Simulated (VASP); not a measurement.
# Si (a cell with a defect) in VASP: single point with LDA

Aim: the single point of Si (a cell with a defect) with LDA.

All numbers are computed with VASP 6.6.1; they aren't measurements. Logs are shortened: lines on timing, memory, paths and dates and some standing lists are left out, and cuts for length are marked.

### Step 1. The cell of the first run

The cell holds a defect, 15 atoms: a = 4.888 Å, b = 4.888 Å, c = 8.304 Å, α = 90.00°, β = 90.00°, γ = 120.00°.

### Step 2. Single point, LDA

File INCAR:

```
SYSTEM = Si
PREC = Accurate ; ENCUT = 400
EDIFF = 1E-6 ; ISMEAR = 1
SIGMA = 0.05 ; LREAL = .False.
LASPH = .True. ; NELM = 120
ALGO = Normal ; ISIF = 2
LWAVE = .False. ; LCHARG = .False.
GGA = CA ; NBANDS = 43
GGA_COMPAT = .False.
```

File KPOINTS:

```
regular mesh
0
Gamma
  3 3 2
  0 0 0
```

File POSCAR:

```
Si
1.0
    4.8880000036      0.0000000000      0.0000000000
   -2.4440000018      4.2331321768      0.0000000000
    0.0000000000      0.0000000000      8.3040000000
Si
15
Direct
    0.1666666667      0.3333333333      0.1250000000
    0.1666666667      0.3333333333      0.6250000000
    0.3333333333      0.1666666667      0.8750000000
    0.1666666667      0.8333333333      0.1250000000
    0.3333333333      0.6666666667      0.3750000000
    0.1666666667      0.8333333333      0.6250000000
    0.3333333333      0.6666666667      0.8750000000
    0.6666666667      0.3333333333      0.1250000000
    0.8333333333      0.1666666667      0.3750000000
    0.6666666667      0.3333333333      0.6250000000
    0.8333333333      0.1666666667      0.8750000000
    0.6666666667      0.8333333333      0.1250000000
    0.8333333333      0.6666666667      0.3750000000
    0.6666666667      0.8333333333      0.6250000000
    0.8333333333      0.6666666667      0.8750000000
```

Potentials or basis: VASP PAW LDA potentials, release 64 (Si).

Started as:

```console
$ cat potpaw_LDA.64/Si/POTCAR > POTCAR
$ mpirun -np 1 vasp_std > vasp.out
```

OUTCAR:

```text
SYSTEM = Si
   PREC = Accurate
   ENCUT = 400
   EDIFF = 1E-6
   ISMEAR = 1
   LREAL = .False.
   LASPH = .True.
   NELM = 120
   ISIF = 2
   GGA = CA

 ion  position               nearest neighbor table
   1  0.167  0.333  0.125-   4 2.44  12 2.44   4 2.44  12 2.44   8 2.44   8 2.44   3 2.51   7 2.51
                             5 2.51   9 2.51  11 2.51
   2  0.167  0.333  0.625-   6 2.44  14 2.44   6 2.44  14 2.44  10 2.44  10 2.44   3 2.51   7 2.51
                             5 2.51   9 2.51  11 2.51
   3  0.333  0.167  0.875-   7 2.44  15 2.44   7 2.44  15 2.44  11 2.44  11 2.44   1 2.51   2 2.51
                             4 2.51   6 2.51  10 2.51   8 2.51
   4  0.167  0.833  0.125-   1 2.44   8 2.44   1 2.44   8 2.44  12 2.44  12 2.44   7 2.51   5 2.51
                             3 2.51  15 2.51  13 2.51
   5  0.333  0.667  0.375-   9 2.44   9 2.44  13 2.44  13 2.44   4 2.51   6 2.51   1 2.51   2 2.51
                            12 2.51  14 2.51
   6  0.167  0.833  0.625-   2 2.44  10 2.44   2 2.44  10 2.44  14 2.44  14 2.44   7 2.51   5 2.51
                             3 2.51  15 2.51  13 2.51
   7  0.333  0.667  0.875-   3 2.44  11 2.44   3 2.44  11 2.44  15 2.44  15 2.44   6 2.51   4 2.51
                             1 2.51   2 2.51  12 2.51  14 2.51
   8  0.667  0.333  0.125-   4 2.44  12 2.44  12 2.44   4 2.44   1 2.44   1 2.44   9 2.51  11 2.51
                            15 2.51  13 2.51   3 2.51
   9  0.833  0.167  0.375-   5 2.44  13 2.44  13 2.44   5 2.44  10 2.51   8 2.51  12 2.51  14 2.51
                             1 2.51   2 2.51
  10  0.667  0.333  0.625-   6 2.44  14 2.44  14 2.44   6 2.44   2 2.44   2 2.44   9 2.51  11 2.51
                            15 2.51  13 2.51   3 2.51
  11  0.833  0.167  0.875-   7 2.44  15 2.44  15 2.44   7 2.44   3 2.44   3 2.44   8 2.51  10 2.51
                            12 2.51  14 2.51   1 2.51   2 2.51
  12  0.667  0.833  0.125-   1 2.44   8 2.44   8 2.44   1 2.44   4 2.44   4 2.44  15 2.51  13 2.51
                            11 2.51   9 2.51   5 2.51   7 2.51
  13  0.833  0.667  0.375-   9 2.44   9 2.44   5 2.44   5 2.44  12 2.51  14 2.51   8 2.51  10 2.51
                             6 2.51   4 2.51
  14  0.667  0.833  0.625-   2 2.44  10 2.44  10 2.44   2 2.44   6 2.44   6 2.44  15 2.51  13 2.51
                            11 2.51   9 2.51   5 2.51   7 2.51
  15  0.833  0.667  0.875-   3 2.44  11 2.44  11 2.44   3 2.44   7 2.44   7 2.44  14 2.51  12 2.51
                             8 2.51  10 2.51   6 2.51   4 2.51

  LATTYP: Found a hexagonal cell.
 ALAT       =     4.8880000036
 C/A-ratio  =     1.6988543359

  Lattice vectors:

 A1 = (   4.8880000036,   0.0000000000,   0.0000000000)
 A2 = (  -2.4440000018,   4.2331321768,   0.0000000000)
 A3 = (   0.0000000000,   0.0000000000,   8.3040000000)

Analysis of symmetry for initial positions (statically):
=====================================================================
 Subroutine PRICEL returns:
 Original cell was already a primitive cell.

 Routine SETGRP: Setting up the symmetry group for a
 hexagonal supercell.

 Subroutine GETGRP returns: Found 12 space group operations
 (whereof  2 operations were pure point group operations)
 out of a pool of 24 trial point group operations.

The static configuration has the point symmetry C_1h.
 The point group associated with its full space group is D_3h.

Analysis of symmetry for dynamics (positions and initial velocities):
=====================================================================
 Subroutine PRICEL returns:
 Original cell was already a primitive cell.

 Routine SETGRP: Setting up the symmetry group for a
 hexagonal supercell.

 Subroutine GETGRP returns: Found 12 space group operations
 (whereof  2 operations were pure point group operations)
 out of a pool of 24 trial point group operations.

The dynamic configuration has the point symmetry C_1h.
 The point group associated with its full space group is D_3h.

 Subroutine INISYM returns: Found 12 space group operations
 (whereof  2 operations are pure point group operations),
 and found     1 'primitive' translations

----------------------------------------------------------------------------------------

                                     Primitive cell

  volume of cell :     171.8226

  direct lattice vectors                    reciprocal lattice vectors
     4.888000004  0.000000000  0.000000000     0.204582651  0.118115849  0.000000000
    -2.444000002  4.233132177  0.000000000     0.000000000  0.236231698  0.000000000
[... 57 lines left out ...]

  Shift w.r.t. Gamma in fractional coordinates (k-lattice)
     0.000000000  0.000000000  0.000000000

 Subroutine IBZKPT returns following result:
 ===========================================

 Found      6 irreducible k-points:

 Following reciprocal coordinates:
            Coordinates               Weight
  0.000000  0.000000  0.000000      1.000000
  0.333333 -0.000000  0.000000      6.000000
  0.333333  0.333333  0.000000      2.000000
  0.000000  0.000000  0.500000      1.000000
  0.333333 -0.000000  0.500000      6.000000
  0.333333  0.333333  0.500000      2.000000
   k-points           NKPTS =      6   k-points in BZ     NKDIM =      6   number of bands    NBANDS=     43
   number of dos      NEDOS =    301   number of ions     NIONS =     15
   total plane-waves  NPLWV =  55296
   dimension x,y,z NGX =    32 NGY =   32 NGZ =   54
   dimension x,y,z NGXF=    64 NGYF=   64 NGZF=  108
   ions per type =              15
   NGX,Y,Z   is equivalent  to a cutoff of  10.88, 10.88, 10.81 a.u.
   NGXF,Y,Z  is equivalent  to a cutoff of  21.77, 21.77, 21.62 a.u.
 SYSTEM =  Si
   PREC   = accura    normal or accurate (medium, high low for compatibility)
   ISTART =      0    job   : 0-new  1-cont  2-samecut
   ICHARG =      2    charge: 1-file 2-atom 10-const
   ISPIN  =      1    spin polarized calculation?
   LNONCOLLINEAR =      F non collinear calculations
   LSORBIT =      F    spin-orbit coupling
   LASPH  =      T    aspherical Exc in radial PAW
   ENCUT  =  400.0 eV  29.40 Ry    5.42 a.u.   7.97  7.97 13.54*2*pi/ulx,y,z
   NELM   =    120;   NELMIN=  2; NELMDL= -5     # of ELM steps
   EDIFF  = 0.1E-05   stopping-criterion for ELM
   LREAL  =      F    real-space projection
   EDIFFG = 0.1E-04   stopping-criterion for IOM
   NSW    =      0    number of steps for IOM
   IBRION =     -1    ionic relax: 0-MD 1-quasi-New 2-CG
   NFREE  =      0    steps in history (QN), initial steepest desc. (CG)
   ISIF   =      2    stress and relaxation
   ISYM   =      2    0-nonsym 1-usesym 2-fastsym
   POTIM  = 0.5000    time-step for ionic-motion
   TEBEG  =    0.0;   TEEND  =   0.0 temperature during run
   PSTRESS=    0.0 pullay stress
   NELECT =      60.0000    total number of electrons
   NUPDOWN=      -1.0000    fix difference up-down
   EMIN   =  10.00;   EMAX   =-10.00  energy-range for DOS
   EFERMI =   0.00;   METHOD = LEGACY
   ISMEAR =     1;   SIGMA  =   0.05  broadening in eV -4-tet -1-fermi 0-gaus
   EFERMI_NEDOS =   21; number of points for ismear=-14 and -15
   IALGO  =     38    algorithm
   IMIX   =      4    mixing-type and parameters
     AMIX     =   0.40;   BMIX     =  1.00
     AMIX_MAG =   1.60;   BMIX_MAG =  1.00
  volume/ion in A,a.u.               =      11.45        77.30
  Fermi-wavevector in a.u.,A,eV,Ry     =   1.152830  2.178532 18.082362  1.329016
  Thomas-Fermi vector in A             =   2.289478
   LORBIT       =      0    0 simple, 1 ext, 2 COOP (PROOUT), +10 PAW based schemes
   GGA     = CA    functional components
   LHFCALC =     F    Hartree Fock is set to
   AEXX    =    0.0000 exact exchange contribution
   IVDW    =     0    specifies the selected vdW correction
   LEPSILON=     F    determine dielectric tensor
   LRPA    =     F    only Hartree local field effects (RPA)
 non-spin polarized calculation
 Methfessel and Paxton  Order N= 1 SIGMA  =   0.05
  energy-cutoff  :      400.00
  volume of cell :      171.82
 maximum number of plane-waves:      3138
 NGX is ok and might be reduce to    32

 number of electron      59.9999995 magnetization

 Free energy of the ion-electron system (eV)
  ---------------------------------------------------
  ext. energy  EPLUGINS =         0.00000000
  ---------------------------------------------------
  free energy    TOTEN  =       -79.07502872 eV

  energy without entropy =      -79.07078665  energy(sigma->0) =      -79.07361470

 E-fermi :  13.2915     XC(G=0): -12.1638

 val. band max:       13.2833074251   @ k =   0.0000   0.0000   0.0000
 cond. band min:      13.2977163906   @ k =   0.3333  -0.0000   0.5000
 fundamental gap:      0.0144089655
 Fermi energy:        13.2914967403

 k-point     1 :       0.0000    0.0000    0.0000
  band No.  band energies     occupation
      1      -3.6051      2.00000
      2      -1.6690      2.00000
      3      -0.9536      2.00000
      4       3.9985      2.00000
      5       4.0282      2.00000
      6       4.0282      2.00000
[... 259 lines left out ...]
     41      16.3452      0.00000
     42      16.5981      0.00000
 [bands above 42 left out]

------------------------ aborting loop because EDIFF is reached ----------------------------------------

  FORCE on cell =-STRESS in cart. coord.  units (eV):
  Direction    XX          YY          ZZ          XY          YZ          ZX
  --------------------------------------------------------------------------------------
  -------------------------------------------------------------------------------------
  Total       33.3509410     33.3509410     43.6618160      0.0000000      0.0000000      0.0000000
  in kB      310.9841877    310.9841877    407.1289737      0.0000000      0.0000000      0.0000000
  external PRESSURE =     343.0324497 kB  Pullay stress =       0.0000000 kB

 VOLUME and BASIS-vectors are now :
 -----------------------------------------------------------------------------
  energy-cutoff  :      400.00
  volume of cell :      171.82
      direct lattice vectors                 reciprocal lattice vectors
     4.888000004  0.000000000  0.000000000     0.204582651  0.118115849  0.000000000
    -2.444000002  4.233132177  0.000000000     0.000000000  0.236231698  0.000000000
     0.000000000  0.000000000  8.304000000     0.000000000  0.000000000  0.120423892

 POSITION                                       TOTAL-FORCE (eV/Angst)
 -----------------------------------------------------------------------------------
      0.00000      1.41104      1.03800         0.352995     -0.203802      0.474015
      0.00000      1.41104      5.19000         0.352995     -0.203802     -0.474015
      1.22200      0.70552      7.26600         0.000000     -0.000000     -0.000000
     -1.22200      3.52761      1.03800        -0.000000      0.407604      0.474015
     -0.00000      2.82209      3.11400        -0.077959     -0.045010     -0.000000
     -1.22200      3.52761      5.19000        -0.000000      0.407604     -0.474015
     -0.00000      2.82209      7.26600         0.034420      0.019872     -0.000000
      2.44400      1.41104      1.03800        -0.352995     -0.203802      0.474015
      3.66600      0.70552      3.11400         0.000000      0.090020     -0.000000
      2.44400      1.41104      5.19000        -0.352995     -0.203802     -0.474015
      3.66600      0.70552      7.26600         0.000000     -0.039744     -0.000000
      1.22200      3.52761      1.03800         0.000000     -0.000000     -0.153352
      2.44400      2.82209      3.11400         0.077959     -0.045010     -0.000000
      1.22200      3.52761      5.19000         0.000000     -0.000000      0.153352
      2.44400      2.82209      7.26600        -0.034420      0.019872     -0.000000
 -----------------------------------------------------------------------------------
    total drift:                               -0.000000      0.000000     -0.000000

  FREE ENERGIE OF THE ION-ELECTRON SYSTEM (eV)
  ---------------------------------------------------
  free  energy   TOTEN  =       -79.0750287238 eV

  energy  without entropy=      -79.0707866517  energy(sigma->0) =      -79.07361470
```

Run time: 48 s. Hardware: 1 thread of Intel Xeon 8259CL, shared host; peak memory 0.18 GiB.

What came out:

```yaml
Free_energy: -79.0750 eV
Pressure: 34.3 GPa
Largest_force: 0.625 eV/Å
Band_gap_on_the_k_mesh: zero (bands 30 and 31 overlap by 1.37 eV)
```

Forces on the atoms (eV/Å):
```
Si   0.353 -0.204  0.474
Si   0.353 -0.204 -0.474
Si   0.000  0.000  0.000
Si   0.000  0.408  0.474
Si  -0.078 -0.045  0.000
Si   0.000  0.408 -0.474
Si   0.034  0.020  0.000
Si  -0.353 -0.204  0.474
Si   0.000  0.090  0.000
Si  -0.353 -0.204 -0.474
Si   0.000 -0.040  0.000
Si   0.000  0.000 -0.153
Si   0.078 -0.045  0.000
Si   0.000  0.000  0.153
Si  -0.034  0.020  0.000
```

Caveat: the k points lie up to 0.49 Å⁻¹ apart, too coarse for converged energies and pressures of a metal.
